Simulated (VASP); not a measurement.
# SrTiO3 (Pm-3m) in VASP: single point with PBE

Aim: the single point of SrTiO3 with PBE.

Program: VASP 6.6.1. These are calculated values, not measurements. Logs are shortened: lines on timing, memory, paths and dates and some standing lists are left out, and cuts for length are marked.

## 1. The cell of the first run

The structure is cubic, space group Pm-3m (No. 221). The conventional cell has a = 3.905 Å, b = 3.905 Å, c = 3.905 Å, α = 90.00°, β = 90.00°, γ = 90.00°. Within 3.6 Å of Sr (site symmetry m-3m) lie 12 O at 2.76 Å and 8 Ti at 3.38 Å. Ti (site symmetry m-3m) has 6 O at 1.95 Å within 2.6 Å. Within 2.6 Å of O (site symmetry 4/mmm) lie 2 Ti at 1.95 Å.

## 2. Single point, PBE

Input file INCAR:

```
SYSTEM = SrTiO3
  ALGO = Normal
  EDIFF = 1E-6
  ENCUT = 600
  GGA = PE
  GGA_COMPAT = .False.
  ISIF = 2
  ISMEAR = 0
  LASPH = .True.
  LCHARG = .False.
  LREAL = .False.
  LWAVE = .False.
  NBANDS = 28
  NELM = 120
  PREC = Accurate
  SIGMA = 0.01
```

Input file KPOINTS:

```
k-points
0
Gamma
  8 8 8
  0 0 0
```

Input file POSCAR:

```
SrTiO3
1.0
    3.9050000000      0.0000000000      0.0000000000
    0.0000000000      3.9050000000      0.0000000000
    0.0000000000      0.0000000000      3.9050000000
Sr Ti O
1 1 3
Direct
    0.0000000000      0.0000000000      0.0000000000
    0.5000000000      0.5000000000      0.5000000000
    0.5000000000      0.5000000000      0.0000000000
    0.5000000000      0.0000000000      0.5000000000
    0.0000000000      0.5000000000      0.5000000000
```

Potentials or basis: VASP PAW PBE potentials, release 64 (Sr_sv, Ti_sv, O).

The run is started by

```console
cat potpaw_PBE.64/Sr_sv/POTCAR potpaw_PBE.64/Ti_sv/POTCAR potpaw_PBE.64/O/POTCAR > POTCAR
mpirun -np 1 vasp_std > vasp.out
```

OUTCAR:

```text
SYSTEM = SrTiO3
   EDIFF = 1E-6
   ENCUT = 600
   GGA = PE
   ISIF = 2
   ISMEAR = 0
   LASPH = .True.
   LREAL = .False.
   NELM = 120
   PREC = Accurate

 ion  position               nearest neighbor table
   1  0.000  0.000  0.000-   3 2.76   4 2.76   5 2.76   4 2.76   5 2.76   3 2.76   5 2.76   5 2.76
                             3 2.76   4 2.76   4 2.76   3 2.76   2 3.38   2 3.38   2 3.38   2 3.38
   2  0.500  0.500  0.500-   3 1.95   4 1.95   5 1.95   3 1.95   4 1.95   5 1.95   1 3.38   1 3.38
                             1 3.38   1 3.38   1 3.38   1 3.38   1 3.38   1 3.38
   3  0.500  0.500  0.000-   2 1.95   2 1.95   1 2.76   1 2.76   1 2.76   1 2.76
   4  0.500  0.000  0.500-   2 1.95   2 1.95   1 2.76   1 2.76   1 2.76   1 2.76
   5  0.000  0.500  0.500-   2 1.95   2 1.95   1 2.76   1 2.76   1 2.76   1 2.76

  LATTYP: Found a simple cubic cell.
 ALAT       =     3.9050000000

  Lattice vectors:

 A1 = (   3.9050000000,   0.0000000000,   0.0000000000)
 A2 = (   0.0000000000,   3.9050000000,   0.0000000000)
 A3 = (   0.0000000000,   0.0000000000,   3.9050000000)

Analysis of symmetry for initial positions (statically):
=====================================================================
 Subroutine PRICEL returns:
 Original cell was already a primitive cell.

 Routine SETGRP: Setting up the symmetry group for a
 simple cubic supercell.

 Subroutine GETGRP returns: Found 48 space group operations
 (whereof 48 operations were pure point group operations)
 out of a pool of 48 trial point group operations.

The static configuration has the point symmetry O_h .

Analysis of symmetry for dynamics (positions and initial velocities):
=====================================================================
 Subroutine PRICEL returns:
 Original cell was already a primitive cell.

 Routine SETGRP: Setting up the symmetry group for a
 simple cubic supercell.

 Subroutine GETGRP returns: Found 48 space group operations
 (whereof 48 operations were pure point group operations)
 out of a pool of 48 trial point group operations.

The dynamic configuration has the point symmetry O_h .

 Subroutine INISYM returns: Found 48 space group operations
 (whereof 48 operations are pure point group operations),
 and found     1 'primitive' translations

[... 94 lines left out ...]
   ISPIN  =      1    spin polarized calculation?
   LNONCOLLINEAR =      F non collinear calculations
   LSORBIT =      F    spin-orbit coupling
   LASPH  =      T    aspherical Exc in radial PAW
   ENCUT  =  600.0 eV  44.10 Ry    6.64 a.u.   7.80  7.80  7.80*2*pi/ulx,y,z
   NELM   =    120;   NELMIN=  2; NELMDL= -5     # of ELM steps
   EDIFF  = 0.1E-05   stopping-criterion for ELM
   LREAL  =      F    real-space projection
   EDIFFG = 0.1E-04   stopping-criterion for IOM
   NSW    =      0    number of steps for IOM
   IBRION =     -1    ionic relax: 0-MD 1-quasi-New 2-CG
   NFREE  =      0    steps in history (QN), initial steepest desc. (CG)
   ISIF   =      2    stress and relaxation
   ISYM   =      2    0-nonsym 1-usesym 2-fastsym
   POTIM  = 0.5000    time-step for ionic-motion
   TEBEG  =    0.0;   TEEND  =   0.0 temperature during run
   PSTRESS=    0.0 pullay stress
   NELECT =      40.0000    total number of electrons
   NUPDOWN=      -1.0000    fix difference up-down
   EMIN   =  10.00;   EMAX   =-10.00  energy-range for DOS
   EFERMI =   0.00;   METHOD = LEGACY
   ISMEAR =     0;   SIGMA  =   0.01  broadening in eV -4-tet -1-fermi 0-gaus
   EFERMI_NEDOS =   21; number of points for ismear=-14 and -15
   IALGO  =     38    algorithm
   IMIX   =      4    mixing-type and parameters
     AMIX     =   0.40;   BMIX     =  1.00
     AMIX_MAG =   1.60;   BMIX_MAG =  1.00
  volume/ion in A,a.u.               =      11.91        80.37
  Fermi-wavevector in a.u.,A,eV,Ry     =   1.433751  2.709397 27.968714  2.055642
  Thomas-Fermi vector in A             =   2.553235
   LORBIT       =      0    0 simple, 1 ext, 2 COOP (PROOUT), +10 PAW based schemes
   GGA     = PE    functional components
   LHFCALC =     F    Hartree Fock is set to
   AEXX    =    0.0000 exact exchange contribution
   IVDW    =     0    specifies the selected vdW correction
   LEPSILON=     F    determine dielectric tensor
   LRPA    =     F    only Hartree local field effects (RPA)
 non-spin polarized calculation
 Gauss-broadening in eV      SIGMA  =   0.01
  energy-cutoff  :      600.00
  volume of cell :       59.55
 maximum number of plane-waves:      2008
 NGX is ok and might be reduce to    32

 number of electron      39.9999979 magnetization

 Free energy of the ion-electron system (eV)
  ---------------------------------------------------
  ext. energy  EPLUGINS =         0.00000000
  ---------------------------------------------------
  free energy    TOTEN  =       -40.08334621 eV

  energy without entropy =      -40.08334621  energy(sigma->0) =      -40.08334621

 E-fermi :   4.2482     XC(G=0): -11.2706

 val. band max:        4.1635485287   @ k =   0.5000   0.5000   0.5000
 cond. band min:       6.0208342637   @ k =   0.0000   0.0000   0.0000
 fundamental gap:      1.8572857350
 Fermi energy:         4.2481895330

 k-point     1 :       0.0000    0.0000    0.0000
  band No.  band energies     occupation
      1     -52.3000      2.00000
      2     -28.6254      2.00000
      3     -28.5465      2.00000
      4     -28.5465      2.00000
      5     -28.5465      2.00000
      6     -13.2646      2.00000
[... 733 lines left out ...]
     27      12.4033      0.00000
     28      12.9130      0.00000

 [... further k-points ...]
[... 5 lines left out ...]
  --------------------------------------------------------------------------------------
  -------------------------------------------------------------------------------------
  Total        1.7786699      1.7786699      1.7786699      0.0000000      0.0000000      0.0000000
  in kB       47.8567070     47.8567070     47.8567070      0.0000000      0.0000000      0.0000000
  external PRESSURE =      47.8567070 kB  Pullay stress =       0.0000000 kB

 VOLUME and BASIS-vectors are now :
 -----------------------------------------------------------------------------
  energy-cutoff  :      600.00
  volume of cell :       59.55
      direct lattice vectors                 reciprocal lattice vectors
     3.905000000  0.000000000  0.000000000     0.256081946  0.000000000  0.000000000
     0.000000000  3.905000000  0.000000000     0.000000000  0.256081946  0.000000000
     0.000000000  0.000000000  3.905000000     0.000000000  0.000000000  0.256081946

 POSITION                                       TOTAL-FORCE (eV/Angst)
 -----------------------------------------------------------------------------------
      0.00000      0.00000      0.00000         0.000000      0.000000      0.000000
      1.95250      1.95250      1.95250         0.000000      0.000000      0.000000
      1.95250      1.95250      0.00000         0.000000      0.000000      0.000000
      1.95250      0.00000      1.95250         0.000000      0.000000      0.000000
      0.00000      1.95250      1.95250         0.000000      0.000000      0.000000
 -----------------------------------------------------------------------------------
    total drift:                                0.000000     -0.000000     -0.000000

  FREE ENERGIE OF THE ION-ELECTRON SYSTEM (eV)
  ---------------------------------------------------
  free  energy   TOTEN  =       -40.0833462051 eV

  energy  without entropy=      -40.0833462051  energy(sigma->0) =      -40.08334621
```

stdout:

```text
POSCAR found type information on POSCAR SrTiO
 POSCAR found :  3 types and       5 ions
 scaLAPACK will be used
 LDA part: xc-table for (Slater+PW92), standard interpolation
 POSCAR, INCAR and KPOINTS ok, starting setup
 FFT: planning ... GRIDC
 FFT: planning ... GRID_SOFT
 FFT: planning ... GRID
 WAVECAR not read
 entering main loop
```

It took 33 s on 1 thread of Intel Xeon (Emerald Rapids), shared host; peak memory 0.22 GiB.

What came out:

- Free energy: -40.0833 eV
- Pressure: 4.8 GPa
- Band gap on the k mesh: 1.86 eV (least direct gap 2.21 eV)

Caveat: the cell stands under pressure. A k mesh can miss the band edges.
